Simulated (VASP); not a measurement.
# LiHf8O16 (a cell with a defect) in VASP: notebook

LiHf8O16 (a cell with a defect) is run at these levels: PBE; tasks: relaxation of the atoms, single point.

Everything below comes from runs of VASP 6.6.1. Logs are shortened: lines on timing, memory, paths and dates and some standing lists are left out, and cuts for length are marked.

## 1. The cell of the first run

The cell holds a defect, 25 atoms: a = 7.192 Å, b = 7.352 Å, c = 7.330 Å, α = 58.66°, β = 60.82°, γ = 60.52°.

## 2. Relaxation of the atoms, PBE

INCAR reads:

```
SYSTEM = LiHf8O16
  PREC = Accurate
  ENCUT = 650
  EDIFF = 1E-7
  ISMEAR = -1
  SIGMA = 0.01
  LREAL = Auto
  LASPH = .TRUE.
  NELM = 120
  ALGO = Normal
  ISIF = 2
  LWAVE = .FALSE.
  LCHARG = .FALSE.
  GGA = PE
  IBRION = 2
  NSW = 90
  EDIFFG = -0.02
  NELECT = 178.0
  GGA_COMPAT = .FALSE.
  NELMIN = 4
  ISYM = -1
```

KPOINTS reads:

```
explicit points
1
Reciprocal
  0.25000000   0.25000000   0.25000000 1
```

POSCAR reads:

```
LiHf8O16
1.0
    0.0000000000      5.0697034800      5.1017273300
    5.2943205200      0.0000000000      5.1017273300
    5.2943205200      5.0697034800      0.0000000000
Hf O Li
8 16 1
Direct
    0.2406699600      0.0083042400      0.0242459200
    0.7368629000      0.5031512100      0.5294327900
    0.2694469100      0.4705672100      0.9968487900
    0.7704204200      0.9744931300      0.4954986300
    0.2223423000      0.0249028400      0.5097283700
    0.7205672100      0.5194469100      0.0131371000
    0.2560278900      0.4882662000      0.4792349500
    0.7531512100      0.9868629000      0.9805530900
    0.0426738800      0.3404727000      0.0249533900
    0.5327349200      0.8306716600      0.5415847900
    0.4161437900      0.4584288800      0.6617144500
    0.9080999800      0.9750466100      0.1595273000
    0.1116944200      0.3781448800      0.3510956400
    0.6055694200      0.8846977300      0.8529200600
    0.3322241200      0.6511597100      0.1185050800
    0.8409349400      0.1489043600      0.6218551200
    0.1319581000      0.8603814700      0.4072004500
    0.6393926700      0.3592343300      0.9040539700
    0.3998292900      0.0918853100      0.1400893100
    0.8983034700      0.5955786900      0.6344621100
    0.2163593000      0.1625950200      0.7063890600
    0.7250466100      0.6580999800      0.2073261200
    0.0904727000      0.7926738800      0.8419000200
    0.5904727000      0.2926738800      0.3419000200
    0.8357340000      0.3400510000      0.3182220000
```

Potentials or basis: VASP PAW PBE potentials, release 64 (Hf_pv, O, Li_sv).

On the command line:

```
> cat potpaw_PBE.64/Hf_pv/POTCAR potpaw_PBE.64/O/POTCAR potpaw_PBE.64/Li_sv/POTCAR > POTCAR
> mpirun -np 1 vasp_std > vasp.out
```

OUTCAR:

```text
SYSTEM = LiHf8O16
   PREC = Accurate
   ENCUT = 650
   EDIFF = 1E-7
   ISMEAR = -1
   LREAL = Auto
   LASPH = .TRUE.
   NELM = 120
   ISIF = 2
   GGA = PE
   IBRION = 2
   NSW = 90
   EDIFFG = -0.02
   NELECT = 178.0
   NELMIN = 4
   ISYM = -1

 ion  position               nearest neighbor table
   1  0.241  0.008  0.024-  21 2.05   9 2.14  19 2.14  15 2.16  12 2.19  14 2.22  17 2.28   3 3.40
                             4 3.46   8 3.47   7 3.53   6 3.56   5 3.56   7 3.70   8 3.76   5 3.77
   2  0.737  0.503  0.529-  22 2.05  25 2.09  16 2.13  10 2.14  20 2.14  11 2.15  18 2.23  13 2.28
                             3 3.44   4 3.46   8 3.50   7 3.52   5 3.54   6 3.55   7 3.71   8 3.73
   3  0.269  0.471  0.997-  23 2.05  13 2.13   9 2.15  11 2.18  18 2.21  15 2.23  19 2.25  25 3.10
                             1 3.40   2 3.44   5 3.47   6 3.50   8 3.55   7 3.56   6 3.73   5 3.76
   4  0.770  0.974  0.495-  24 2.03  14 2.16  17 2.16  12 2.16  10 2.24  20 2.25  16 2.26  25 2.48
                             1 3.46   2 3.46   5 3.50   6 3.52   8 3.54   7 3.57   6 3.71   5 3.73
   5  0.222  0.025  0.510-  10 2.03  13 2.11  21 2.13  17 2.16  23 2.18  19 2.25  16 2.27  25 3.03
                             7 3.42   8 3.46   3 3.47   4 3.50   2 3.54   1 3.56   4 3.73   3 3.76
   6  0.721  0.519  0.013-   9 2.05  18 2.12  24 2.15  22 2.16  14 2.18  25 2.26  20 2.30  15 2.31
                             7 3.42   8 3.44   3 3.50   4 3.52   2 3.55   1 3.56   4 3.71   3 3.73
   7  0.256  0.488  0.479-  11 2.03  24 2.15  20 2.15  21 2.16  15 2.16  17 2.26  13 2.28   5 3.42
                             6 3.42   2 3.52   1 3.53   3 3.56   4 3.57   1 3.70   2 3.71   4 3.77
   8  0.753  0.987  0.981-  12 2.05  19 2.13  16 2.14  22 2.15  23 2.16  14 2.25  18 2.26   6 3.44
                             5 3.46   1 3.47   2 3.50   4 3.54   3 3.55   2 3.73   1 3.76   3 3.78
   9  0.043  0.340  0.025-  25 1.93   6 2.05   1 2.14   3 2.15
  10  0.533  0.831  0.542-   5 2.03   2 2.14   4 2.24
  11  0.416  0.458  0.662-   7 2.03   2 2.15   3 2.18
  12  0.908  0.975  0.160-   8 2.05   4 2.16   1 2.19
  13  0.112  0.378  0.351-   5 2.11   3 2.13  25 2.27   7 2.28   2 2.28
  14  0.606  0.885  0.853-   4 2.16   6 2.18   1 2.22   8 2.25
  15  0.332  0.651  0.119-   1 2.16   7 2.16   3 2.23   6 2.31
  16  0.841  0.149  0.622-  25 1.93   2 2.13   8 2.14   4 2.26   5 2.27
  17  0.132  0.860  0.407-   5 2.16   4 2.16   7 2.26   1 2.28
  18  0.639  0.359  0.904-   6 2.12   3 2.21   2 2.23   8 2.26
  19  0.400  0.092  0.140-   8 2.13   1 2.14   5 2.25   3 2.25
  20  0.898  0.596  0.634-   2 2.14   7 2.15   4 2.25   6 2.30
  21  0.216  0.163  0.706-   1 2.05   5 2.13   7 2.16
  22  0.725  0.658  0.207-  25 1.89   2 2.05   8 2.15   6 2.16
  23  0.090  0.793  0.842-   3 2.05   8 2.16   5 2.18
  24  0.590  0.293  0.342-  25 1.87   4 2.03   7 2.15   6 2.15
  25  0.836  0.340  0.318-  24 1.87  22 1.89  16 1.93   9 1.93   2 2.09   6 2.26  13 2.27   4 2.48
                             5 3.03   3 3.10

IMPORTANT INFORMATION: All symmetrisations will be switched off!
NOSYMM: (Re-)initialisation of all symmetry stuff for point group C_1.

[... 132 lines left out ...]
  volume of cell :      273.87
 maximum number of plane-waves:     10302
 NGX is ok and might be reduce to    60
   NGX = 29   NGY = 31   NGZ = 31

--------------------------------------- Ionic step        1  -------------------------------------------

 number of electron     177.9999999 magnetization

 Free energy of the ion-electron system (eV)
  ---------------------------------------------------
  ext. energy  EPLUGINS =         0.00000000
  ---------------------------------------------------
  free energy    TOTEN  =      -248.88994045 eV

  energy without entropy =     -248.88994045  energy(sigma->0) =     -248.88994045

------------------------ aborting loop because EDIFF is reached ----------------------------------------

  FORCE on cell =-STRESS in cart. coord.  units (eV):
  Direction    XX          YY          ZZ          XY          YZ          ZX
  --------------------------------------------------------------------------------------
  -------------------------------------------------------------------------------------
  Total       -5.2257810     -6.7053087    -10.9704235      2.4967953     -3.5249949      2.8291163
  in kB      -30.5718526    -39.2273824    -64.1791483     14.6067463    -20.6219179     16.5508900
  external PRESSURE =     -44.6594611 kB  Pullay stress =       0.0000000 kB
[... 158 lines left out ...]
  FREE ENERGIE OF THE ION-ELECTRON SYSTEM (eV)
  ---------------------------------------------------
  free  energy   TOTEN  =      -250.0667394277 eV

  energy  without entropy=     -250.0667394277  energy(sigma->0) =     -250.06673943

[... ionic steps 4 to 23 ...]

--------------------------------------- Ionic step       24  -------------------------------------------

 number of electron     178.0000004 magnetization

------------------------ aborting loop because EDIFF is reached ----------------------------------------
[... 113 lines left out ...]
--------------------------------------- Ionic step       26  -------------------------------------------

 number of electron     178.0000004 magnetization

 Free energy of the ion-electron system (eV)
  ---------------------------------------------------
  ext. energy  EPLUGINS =         0.00000000
  ---------------------------------------------------
  free energy    TOTEN  =      -250.52564951 eV

  energy without entropy =     -250.52564951  energy(sigma->0) =     -250.52564951

 E-fermi :   3.6228     XC(G=0): -11.6202

 val. band max:        3.3504499783   @ k =   0.2500   0.2500   0.2500
 cond. band min:       7.7188715807   @ k =   0.2500   0.2500   0.2500
 fundamental gap:      4.3684216024
 Fermi energy:         3.6228022275

 k-point     1 :       0.2500    0.2500    0.2500
  band No.  band energies     occupation
      1     -39.9784      2.00000
      2     -26.1842      2.00000
      3     -26.1416      2.00000
      4     -26.1086      2.00000
      5     -26.0963      2.00000
      6     -26.0772      2.00000
[... 93 lines left out ...]
    100       9.1751      0.00000
    101       9.2688      0.00000
 [bands above 101 left out]

------------------------ aborting loop because EDIFF is reached ----------------------------------------

  FORCE on cell =-STRESS in cart. coord.  units (eV):
  Direction    XX          YY          ZZ          XY          YZ          ZX
  --------------------------------------------------------------------------------------
  -------------------------------------------------------------------------------------
  Total       -5.8156495     -8.8359994     -8.6471512      0.4783150     -1.6632183      0.4991600
  in kB      -34.0227002    -51.6923447    -50.5875454      2.7982376     -9.7301559      2.9201847
  external PRESSURE =     -45.4341968 kB  Pullay stress =       0.0000000 kB
[... 40 lines left out ...]
  FREE ENERGIE OF THE ION-ELECTRON SYSTEM (eV)
  ---------------------------------------------------
  free  energy   TOTEN  =      -250.5256495109 eV

  energy  without entropy=     -250.5256495109  energy(sigma->0) =     -250.52564951

 reached required accuracy - stopping structural energy minimisation
```

OSZICAR:

```text
N       E                     dE             d eps       ncg     rms          rms(c)
DAV:   1     0.139132894404E+04    0.13913E+04   -0.11529E+05   212   0.203E+03
DAV:   2    -0.178735561775E+03   -0.15701E+04   -0.15137E+04   262   0.493E+02
DAV:   3    -0.288802906836E+03   -0.11007E+03   -0.10946E+03   256   0.112E+02
[... 264 lines left out ...]
DAV:   3    -0.250525658496E+03    0.13518E-04   -0.25953E-04   312   0.541E-02    0.796E-02
DAV:   4    -0.250525649207E+03    0.92894E-05   -0.40072E-05   248   0.248E-02    0.312E-02
DAV:   5    -0.250525649507E+03   -0.29954E-06   -0.10566E-05   280   0.130E-02    0.737E-03
DAV:   6    -0.250525649537E+03   -0.30168E-07   -0.18028E-06   224   0.489E-03    0.355E-03
DAV:   7    -0.250525649511E+03    0.25919E-07   -0.18640E-07   136   0.204E-03
  26 F= -.25052565E+03 E0= -.25052565E+03  d E =-.235171E-03
```

It took 24 min on 1 thread of Intel Xeon 6975P-C (Granite Rapids), shared host; peak memory 0.62 GiB.

What came out:

- Free energy: -250.5256 eV
- Energy gained by relaxing: 65.4 meV/atom
- Ionic steps: 26
- Largest force after relaxing: 0.016 eV/Å

Forces in eV/Å, atoms in the order of the input:
```
Hf  -0.003  0.004 -0.001
Hf   0.005  0.008  0.002
Hf   0.006 -0.009  0.002
Hf  -0.001  0.000 -0.007
Hf   0.004 -0.005 -0.001
Hf  -0.005  0.000 -0.003
Hf   0.008  0.001 -0.003
Hf   0.003 -0.007 -0.002
O   -0.003  0.007 -0.001
O   -0.011  0.001  0.012
O    0.005  0.006  0.005
O   -0.002  0.008  0.004
O   -0.003 -0.006  0.001
O    0.001 -0.010  0.002
O    0.000 -0.001 -0.008
O    0.001  0.010 -0.008
O    0.002 -0.009 -0.006
O   -0.002 -0.007  0.002
O   -0.003  0.004  0.003
O   -0.009 -0.002 -0.009
O   -0.012  0.005  0.007
O    0.008 -0.002  0.000
O    0.011 -0.006  0.006
O    0.001  0.012  0.005
Li  -0.001 -0.001 -0.003
```

The path:
| step | energy change (eV) | largest force (eV/Å) | pressure (GPa) |
| --- | --- | --- | --- |
| 1 | 0.0000 | 6.0740 | -4.47 |
| 2 | -0.0381 | 7.3568 | -2.83 |
| 3 | -1.1768 | 1.2882 | -4.70 |
| 4 | -1.4191 | 0.8847 | -4.67 |
| 5 | -1.4479 | 0.7380 | -4.53 |
| 6 | -1.5312 | 0.5212 | -4.70 |
| 7 | -1.5334 | 0.5080 | -4.72 |
| 8 | -1.5775 | 0.3249 | -4.83 |
| 9 | -1.5787 | 0.4179 | -4.84 |
| 10 | -1.6112 | 0.2189 | -4.87 |
| 11 | -1.6130 | 0.2192 | -4.86 |
| 12 | -1.6232 | 0.1952 | -4.85 |
| 13 | -1.6235 | 0.1523 | -4.85 |
| 14 | -1.6287 | 0.0954 | -4.86 |
| 15 | -1.6288 | 0.1055 | -4.86 |
| 16 | -1.6318 | 0.0663 | -4.78 |
| 17 | -1.6319 | 0.0814 | -4.76 |
| 18 | -1.6338 | 0.0528 | -4.71 |
| 19 | -1.6339 | 0.0676 | -4.70 |
| 20 | -1.6347 | 0.0395 | -4.64 |
| 21 | -1.6347 | 0.0373 | -4.64 |
| 22 | -1.6352 | 0.0366 | -4.60 |
| 23 | -1.6352 | 0.0463 | -4.59 |
| 24 | -1.6355 | 0.0340 | -4.57 |
| 25 | -1.6355 | 0.0357 | -4.57 |
| 26 | -1.6357 | 0.0164 | -4.54 |

Final structure:
```yaml
crystal:
  lattice:
    - [0.00000, 5.06970, 5.10173]
    - [5.29432, 0.00000, 5.10173]
    - [5.29432, 5.06970, 0.00000]
  atoms:
    - { symbol: Hf, position: [0.23546, 0.00418, 0.02844] }
    - { symbol: Hf, position: [0.72579, 0.51778, 0.54445] }
    - { symbol: Hf, position: [0.27125, 0.47417, 0.99407] }
    - { symbol: Hf, position: [0.76809, 0.96738, 0.50081] }
    - { symbol: Hf, position: [0.22047, 0.01927, 0.51880] }
    - { symbol: Hf, position: [0.71149, 0.53567, 0.99971] }
    - { symbol: Hf, position: [0.25859, 0.48837, 0.47811] }
    - { symbol: Hf, position: [0.75175, 0.98958, 0.97946] }
    - { symbol: O, position: [0.03961, 0.33881, 0.01909] }
    - { symbol: O, position: [0.53595, 0.83683, 0.53933] }
    - { symbol: O, position: [0.40473, 0.47932, 0.65959] }
    - { symbol: O, position: [0.90489, 0.96497, 0.16421] }
    - { symbol: O, position: [0.10130, 0.37895, 0.34972] }
    - { symbol: O, position: [0.60266, 0.88435, 0.85344] }
    - { symbol: O, position: [0.34115, 0.64432, 0.12163] }
    - { symbol: O, position: [0.83657, 0.15200, 0.61776] }
    - { symbol: O, position: [0.12274, 0.87030, 0.40460] }
    - { symbol: O, position: [0.62613, 0.36316, 0.90845] }
    - { symbol: O, position: [0.39702, 0.08930, 0.14155] }
    - { symbol: O, position: [0.89961, 0.59196, 0.64331] }
    - { symbol: O, position: [0.22270, 0.16383, 0.70340] }
    - { symbol: O, position: [0.72523, 0.64350, 0.21473] }
    - { symbol: O, position: [0.08160, 0.79040, 0.84155] }
    - { symbol: O, position: [0.60008, 0.29022, 0.33737] }
    - { symbol: Li, position: [0.90225, 0.31806, 0.29882] }
```

Levels at points of the mesh, in eV from the Fermi level:
```csv
k point,band 87,band 88,band 89,band 90,band 91,band 92
"(0.25, 0.25, 0.25)",-0.66,-0.39,-0.27,4.10,4.48,4.61
```

Caveat: the cell carries a net charge on a neutralising background, which shifts energy and pressure; the cell is charged against a uniform background, so pressure and absolute levels hang on convention; spin-orbit coupling is left out, which moves the levels of the heavy elements.

## 3. Single point, PBE

INCAR reads:

```
SYSTEM = LiHf8O16
  PREC = Accurate
  ENCUT = 650
  EDIFF = 1E-6
  ISMEAR = -1
  SIGMA = 0.01
  LREAL = Auto
  LASPH = .TRUE.
  NELM = 120
  ALGO = Normal
  ISIF = 2
  LWAVE = .FALSE.
  LCHARG = .FALSE.
  GGA = PE
  NELECT = 178.0
  NBANDS = 108
  GGA_COMPAT = .FALSE.
  ISYM = -1
```

KPOINTS reads:

```
explicit points
4
Reciprocal
  0.25000000   0.25000000   0.25000000 2
  0.25000000   0.25000000   0.75000000 2
  0.25000000   0.75000000   0.25000000 2
  0.25000000   0.75000000   0.75000000 2
```

POSCAR reads:

```
LiHf8O16
1.0
    0.0000000000      5.0697034800      5.1017273300
    5.2943205200      0.0000000000      5.1017273300
    5.2943205200      5.0697034800      0.0000000000
Hf O Li
8 16 1
Direct
    0.2392508800      0.0055773600      0.0253661700
    0.7359956600      0.4985565400      0.5340364600
    0.2910930600      0.4559054800      0.9810651200
    0.7690013400      0.9717662400      0.4966188800
    0.2209232200      0.0221759500      0.5108486200
    0.7253836600      0.5229009600      0.0154043900
    0.2546088100      0.4855393100      0.4803552000
    0.7445748000      1.0033864400      0.9651002900
    0.0417690500      0.3337083200      0.0279079800
    0.5313158400      0.8279447700      0.5427050400
    0.4147247100      0.4557019900      0.6628347000
    0.9000200700      0.9778717600      0.1599370800
    0.1042253000      0.3859990300      0.3459733000
    0.6041503400      0.8819708400      0.8540403100
    0.3308050400      0.6484328200      0.1196253200
    0.8435650500      0.1434505100      0.6152146900
    0.1305390200      0.8576545900      0.4083207000
    0.6379735900      0.3565074400      0.9051742200
    0.3984102100      0.0891584200      0.1412095600
    0.8968843900      0.5928518000      0.6355823600
    0.2149402200      0.1598681400      0.7075093100
    0.7268177200      0.6629182400      0.2100675300
    0.0768191900      0.7781610200      0.8607634300
    0.5843237900      0.2909076400      0.3367651500
    1.0182710500      0.6998975200      0.1784207700
```

Potentials or basis: VASP PAW PBE potentials, release 64 (Hf_pv, O, Li_sv).

On the command line:

```
> cat potpaw_PBE.64/Hf_pv/POTCAR potpaw_PBE.64/O/POTCAR potpaw_PBE.64/Li_sv/POTCAR > POTCAR
> mpirun -np 1 vasp_std > vasp.out
```

Wall time 4.8 min (1 thread of Intel Xeon 6975P-C (Granite Rapids), shared host); peak memory 0.59 GiB.

It converged, with:

| Quantity | Value |
| --- | --- |
| Free energy | -250.9356 eV |
| Largest force | 0.569 eV/Å |

Forces on the atoms (eV/Å):
```
Hf   0.130 -0.100 -0.249
Hf   0.194 -0.094 -0.234
Hf  -0.074 -0.164 -0.540
Hf  -0.167 -0.121 -0.387
Hf  -0.067  0.076 -0.364
Hf  -0.128 -0.016 -0.385
Hf  -0.133  0.092 -0.402
Hf  -0.136  0.202 -0.459
O   -0.027  0.008  0.260
O   -0.029 -0.041  0.273
O    0.127  0.022  0.116
O    0.142  0.036  0.117
O   -0.115  0.090  0.151
O   -0.031  0.052  0.166
O    0.114 -0.024  0.280
O    0.083 -0.092  0.237
O    0.002  0.023  0.081
O   -0.007  0.029  0.135
O    0.152 -0.092  0.264
O    0.051 -0.028  0.276
O   -0.109  0.024  0.019
O   -0.123 -0.028 -0.026
O   -0.075  0.004  0.390
O    0.177  0.116  0.279
Li   0.048  0.025  0.000
```

Levels at points of the mesh, in eV from the Fermi level:
```
           k point  band 87  band 88  band 89  band 90  band 91  band 92
(0.25, 0.25, 0.25)    -0.67    -0.55    -0.27     4.10     4.45     4.57
```

Caveat: the cell carries a net charge on a neutralising background, which shifts energy and pressure; the cell is charged against a uniform background, so pressure and absolute levels hang on convention; spin-orbit coupling is left out, which moves the levels of the heavy elements.

## 4. Single point, PBE

INCAR reads:

```
SYSTEM = LiHf8O16
  ALGO = Normal
  EDIFF = 1E-6
  ENCUT = 650
  GGA = PE
  GGA_COMPAT = .FALSE.
  ISIF = 2
  ISMEAR = -1
  ISYM = -1
  LASPH = .TRUE.
  LCHARG = .FALSE.
  LREAL = Auto
  LWAVE = .FALSE.
  NBANDS = 108
  NELECT = 178.0
  NELM = 120
  PREC = Accurate
  SIGMA = 0.01
```

KPOINTS is that of step 3.

POSCAR reads:

```
LiHf8O16
1.0
    0.0000000000      5.0697034800      5.1017273300
    5.2943205200      0.0000000000      5.1017273300
    5.2943205200      5.0697034800      0.0000000000
Hf O Li
8 16 1
Direct
    0.2390481600      0.0081642000      0.0235065000
    0.7343648300      0.5121539600      0.5442342400
    0.3104849700      0.4676875800      0.9792904000
    0.7783107100      0.9797933200      0.4911035600
    0.2252186800      0.0334149700      0.5013045200
    0.7121979500      0.5421351800     -0.0057704600
    0.2601447700      0.4957555000      0.4735593300
    0.7618195100      0.9858118600      0.9769591500
    0.0215795200      0.3202145200      0.0432580800
    0.5225903500      0.8198010700      0.5660398500
    0.4171613400      0.4531801900      0.6706256900
    0.9090781900      0.9471113500      0.1768904600
    0.1049135400      0.3996205900      0.3450044400
    0.6023937700      0.8992976500      0.8468817600
    0.3513626300      0.6493871200      0.1047014500
    0.8551371800      0.1474048500      0.6097821300
    0.1445485700      0.8580140700      0.4039960400
    0.6567710100      0.3502756900      0.9013656700
    0.3995774900      0.1053479600      0.1396039500
    0.9004535800      0.6021506100      0.6425534200
    0.2027366400      0.1622793500      0.7125482800
    0.6823964200      0.6586259600      0.2289793500
    0.0613547900      0.7544765400      0.8749463300
    0.5704835000      0.2808146700      0.3440417000
    0.9451115300      0.4721562900      0.1910326600
```

On the command line:

```
> cat potpaw_PBE.64/Hf_pv/POTCAR potpaw_PBE.64/O/POTCAR potpaw_PBE.64/Li_sv/POTCAR > POTCAR
> mpirun -np 1 vasp_std > vasp.out
```

Run time: 5.1 min. Hardware: 1 thread of Intel Xeon 6975P-C (Granite Rapids), shared host; peak memory 0.59 GiB.

The run converged. Its results:

```
Free energy   : -249.5190 eV
Largest force : 0.441 eV/Å
```

Forces in eV/Å, atoms in the order of the input:
```
Hf   0.149 -0.076 -0.271
Hf   0.251 -0.050 -0.272
Hf   0.054 -0.066 -0.259
Hf  -0.080 -0.067 -0.367
Hf  -0.039  0.013 -0.317
Hf  -0.150  0.046 -0.407
Hf  -0.152  0.099 -0.402
Hf  -0.098  0.051 -0.390
O   -0.060 -0.015  0.253
O   -0.009 -0.054  0.271
O    0.094 -0.019  0.038
O    0.096 -0.037  0.059
O   -0.130  0.180  0.140
O   -0.057  0.109  0.115
O    0.055 -0.080  0.227
O    0.054  0.006  0.218
O   -0.023 -0.006  0.117
O    0.016  0.033  0.186
O    0.094  0.009  0.073
O    0.102 -0.094  0.190
O   -0.106  0.009  0.017
O   -0.015  0.022  0.102
O   -0.086 -0.027  0.338
O    0.066  0.050  0.307
Li  -0.027 -0.037  0.035
```

Levels at points of the mesh, in eV from the Fermi level:
| k point | band 85 | band 86 | band 87 | band 88 | band 89 | band 90 | band 91 | band 92 | band 93 | band 94 |
| --- | --- | --- | --- | --- | --- | --- | --- | --- | --- | --- |
| (0.25, 0.25, 0.25) | -0.82 | -0.69 | -0.61 | -0.38 | -0.26 | 4.33 | 4.56 | 4.69 | 4.76 | 4.87 |

Caveat: the cell carries a net charge on a neutralising background, which shifts energy and pressure; the cell is charged against a uniform background, so pressure and absolute levels hang on convention; spin-orbit coupling is left out, which moves the levels of the heavy elements.

(Part 1 of 2 ends here.)
